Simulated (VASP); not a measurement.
# Ba3Ti3SiCl2O9 in VASP: a series of runs, part 2 of 2

VASP 6.6.1.

### 4 Single point, PBEsol

INCAR

```
PREC = Accurate
ENCUT = 520
EDIFF = 1E-6
ISMEAR = -1
SIGMA = 0.05
LREAL = Auto
LASPH = True
NELM = 60
ALGO = Normal
ISIF = 2
LWAVE = False
LCHARG = False
GGA = PS
NBANDS = 84
```

KPOINTS

```
Automatic mesh
0
Gamma
  2 2 1
```

POSCAR

```
Ba3Ti3SiCl2O9
1.0
    5.6540340000      0.0000000000      0.0000000000
   -2.8270170000      4.8965370000      0.0000000000
    0.0000000000      0.0000000000     20.7113680000
Ba Ti O Si Cl
3 3 9 1 2
Direct
    0.0000000000      0.0000000000      0.0482826629
    0.6833985052      0.3404855309      0.1462578426
    0.3855286088      0.7279021888      0.3006464855
    0.3333376221      0.6666752442      0.1002106669
    0.0494187469      0.0330437613      0.2244516152
    0.7056566424      0.4352668018      0.3510584139
    0.4973617069      0.9947234137      0.0530626466
    0.0052660640      0.5026409481      0.0530626466
    0.4973748840      0.5026409481      0.0530626466
    0.1609017605      0.3409756732      0.1917449393
    0.7243753935      0.8424933785      0.1907261751
    0.2087979416      0.8516222792      0.1786168832
    0.9417288393      0.7674403359      0.3077054109
    0.4288087542      0.2901642528      0.3029447403
    0.9211546578      0.2782578790      0.3444147195
    0.9366869924      0.2695986980      0.4349447125
    1.4644983390      0.3752447903      0.4416849722
    0.8375169475     -0.0904312578      0.4700220671
```

Potentials or basis: VASP PAW PBE potentials, release 64 (Ba_sv, Ti_sv, O, Si, Cl).

The run is started by

```bash
cat potpaw_PBE.64/Ba_sv/POTCAR potpaw_PBE.64/Ti_sv/POTCAR potpaw_PBE.64/O/POTCAR potpaw_PBE.64/Si/POTCAR potpaw_PBE.64/Cl/POTCAR > POTCAR
mpirun -np 1 vasp_std > vasp.out
```

OUTCAR:

```text
PREC = Accurate
   ENCUT = 520
   EDIFF = 1E-6
   ISMEAR = -1
   LREAL = Auto
   LASPH = True
   NELM = 60
   ISIF = 2
   GGA = PS

 ion  position               nearest neighbor table
   1  0.000  0.000  0.048-   8 2.83   9 2.83   7 2.83   7 2.83   9 2.83   8 2.83  12 3.22  11 3.25
                             4 3.44   4 3.44   4 3.44   5 3.66   2 3.80   2 3.81   2 3.91
   2  0.683  0.340  0.146-   8 2.49   7 2.57   9 2.58  12 2.81  10 2.86  11 2.88  12 3.01  11 3.08
                            10 3.10   4 3.32   4 3.44   4 3.45   5 3.50   5 3.68   5 3.76   1 3.80
   3  0.386  0.728  0.301-  14 2.61  13 2.63  15 2.74  11 2.83  12 2.93  10 2.95  13 3.04  14 3.06
                             6 3.18  15 3.20   6 3.50   5 3.52   5 3.62   6 3.62  17 3.69   5 3.75
   4  0.333  0.667  0.100-   7 1.88   9 1.88   8 1.88  12 2.23   2 3.32   2 3.44   1 3.44   1 3.44
                             1 3.44   2 3.45
   5  0.049  0.033  0.224-  10 1.67  11 1.75  12 1.92  13 2.16   2 3.50   3 3.52   3 3.62   1 3.66
                             2 3.68   3 3.75   2 3.76
   6  0.706  0.435  0.351-  14 1.68  15 1.84  13 1.90  17 2.24  16 2.61   3 3.18   3 3.50   3 3.62

   7  0.497  0.995  0.053-   4 1.88   2 2.57   1 2.83   1 2.83
   8  0.005  0.503  0.053-   4 1.88   2 2.49   1 2.83   1 2.83
   9  0.497  0.503  0.053-   4 1.88   2 2.58   1 2.83   1 2.83
[... 217 lines left out ...]
      5     -34.4989      2.00000
      6     -34.3316      2.00000
[... 325 lines left out ...]
     80       3.1233      0.00000
     81       3.3224      0.00000
 [bands above 81 left out]

------------------------ aborting loop because EDIFF is reached ----------------------------------------

  FORCE on cell =-STRESS in cart. coord.  units (eV):
  Direction    XX          YY          ZZ          XY          YZ          ZX
  --------------------------------------------------------------------------------------
  -------------------------------------------------------------------------------------
  Total        7.8460136     10.1853232    -11.4865446     -0.9999654     -2.0342022      1.4416006
  in kB       21.9231722     28.4596240    -32.0954703     -2.7940831     -5.6839266      4.0280912
  external PRESSURE =       6.0957753 kB  Pullay stress =       0.0000000 kB

 VOLUME and BASIS-vectors are now :
 -----------------------------------------------------------------------------
  energy-cutoff  :      520.00
  volume of cell :      573.40
      direct lattice vectors                 reciprocal lattice vectors
     5.654034000  0.000000000  0.000000000     0.176864872  0.102112983  0.000000000
    -2.827017000  4.896537000  0.000000000     0.000000000  0.204225966  0.000000000
     0.000000000  0.000000000 20.711368000     0.000000000  0.000000000  0.048282663

 POSITION                                       TOTAL-FORCE (eV/Angst)
 -----------------------------------------------------------------------------------
      0.00000      0.00000      1.00000         0.148250     -0.070769     -1.074656
      2.90140      1.66720      3.02920        -0.237463      0.082035      0.723813
      0.12200      3.56420      6.22680        -0.402678      0.510118     -1.713907
     -0.00000      3.26440      2.07550        -0.700898      0.615611     -3.753330
      0.18600      0.16180      4.64870         2.274339     -4.631276      0.995899
      2.75930      2.13130      7.27090         1.152386      3.325347     -1.649493
[... 10 lines left out ...]
      1.56547      1.83740      9.14790        -1.402167     -1.046161      0.722587
      2.16398      4.45374      9.73480         0.462410     -1.052529      0.652299
 -----------------------------------------------------------------------------------
    total drift:                                0.013449      0.001727     -0.005886

  FREE ENERGIE OF THE ION-ELECTRON SYSTEM (eV)
  ---------------------------------------------------
  free  energy   TOTEN  =      -130.1496860866 eV

  energy  without entropy=     -130.1158538267  energy(sigma->0) =     -130.13276996
```

Wall time 14 min (1 thread of Oxide Virtual Turin-like, shared host); peak memory 0.64 GiB.

Results:

```
Free energy            : -130.1497 eV
Largest force          : 5.255 eV/Å
Band gap on the k mesh : 0.13 eV (least direct gap 0.44 eV)
```

Forces on the atoms (eV/Å):
```
Ba   0.148 -0.071 -1.075
Ba  -0.237  0.082  0.724
Ba  -0.403  0.510 -1.714
Ti  -0.701  0.616 -3.753
Ti   2.274 -4.631  0.996
Ti   1.152  3.325 -1.649
O    0.243 -1.960  1.961
O    1.945  0.963  1.967
O   -1.432  0.847  2.249
O   -0.182  3.414 -1.647
O   -1.335 -0.168 -0.358
O   -0.605  0.996  0.620
O   -0.907 -1.308  1.379
O   -0.305 -1.473 -1.233
O    0.599 -1.627  1.604
Si   0.686  2.584 -1.446
Cl  -1.402 -1.046  0.723
Cl   0.462 -1.053  0.652
```

Levels at points of the mesh, in eV from the valence-band top:
```tsv
k point	band 65	band 66	band 67	band 68	band 69	band 70	band 71	band 72	band 73	band 74
(0.00, 0.00, 0.00)	-1.17	-1.06	-0.23	-0.10	0.00	1.27	1.70	2.23	2.36	2.72
(0.50, 0.00, 0.00)	-1.18	-0.87	-0.57	-0.33	-0.15	0.31	1.68	1.70	2.34	2.54
(0.00, 0.50, 0.00)	-1.18	-0.84	-0.53	-0.33	-0.23	1.20	1.54	2.05	2.46	2.62
(0.50, 0.50, 0.00)	-0.99	-0.76	-0.54	-0.39	-0.32	0.13	1.78	1.85	2.35	2.54
```

Caveat: the k points lie up to 0.64 Å⁻¹ apart; there is no dipole correction, which matters where the two faces differ; the PAW data sets were made with another functional, which shifts forces and pressure a little; spin-orbit coupling is left out, which moves the levels of the heavy elements.

### 5 Summary

| cell | gap on the mesh (eV) | largest force (eV/Å) |
| --- | --- | --- |
| as given, atomic positions A | none | 5.40 |
| as given, atomic positions B | 0.45 | 7.11 |
| as given, atomic positions C | 0.13 | 5.25 |

Alike in all rows: task single point; level PBEsol; potentials or basis VASP PAW PBE potentials, release 64 (Ba_sv, Ti_sv, O, Si, Cl); no spin polarisation; k mesh 2 × 2 × 1; cutoff (eV) 520; smearing fermi-dirac 0.05 eV.

Caveats: all runs use coarse meshes; there is no dipole correction, which matters where the two faces differ; the PAW data sets were made with another functional, which shifts forces and pressure a little; spin-orbit coupling is left out, which moves the levels of the heavy elements; semilocal functionals often make such compounds metallic where correlation or magnetic order opens a gap, which also shifts bond lengths (at least some runs).

Total energies depend on the potentials used, so only differences within one code and one set of settings carry meaning.
